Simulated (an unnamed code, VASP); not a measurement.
## CdS: VASP beside the unnamed code

```
CELL_PARAMETERS angstrom
0.00000 2.72678 2.72678
2.72678 0.00000 2.72678
2.72678 2.72678 0.00000
ATOMIC_POSITIONS crystal
Cd 0.00000 0.00000 0.00000
S 0.50000 0.50000 0.50000
```

Alike in both runs: task single point; functional HSE06; k mesh 6 × 6 × 6; no spin polarisation.

|  | VASP | unnamed code |
| --- | --- | --- |
| version | VASP 6.6.1 | unnamed code |
| potentials or method | VASP PAW PBE potentials, release 64 (Cd, S) | plane waves, PAW |
| plane-wave cutoff (eV) | 520 | 420 |
| occupations | gaussian, width 0.01 eV | fixed |
| valence electrons in the cell | 18 | 26 |

```tsv
	VASP	unnamed code	unnamed code less VASP
gap on the k mesh at the Fermi level (eV)	1.23	1.24	+0.016
pressure (GPa)	0.4	0.0	-0.38
```

VASP's potentials hold 18 valence electrons a cell and the unnamed code's 26, so a difference there can come from the potentials and not from the codes. The unnamed code's warnings: stress exchange threshold loose, stress scf threshold loose.

Time and hardware:

- unnamed code: 36 s of wall time on 2 threads of an Arm Neoverse V2, started by `dft run input.yaml --threads 2 --pin off --max-ram 2211MiB --backend cpu --events-out ev --progress --plain --runs-dir out`.

Each time is that of a single run on a host shared with other jobs, which can slow it. A time includes anything else that the run computed. The unnamed code was a development build.
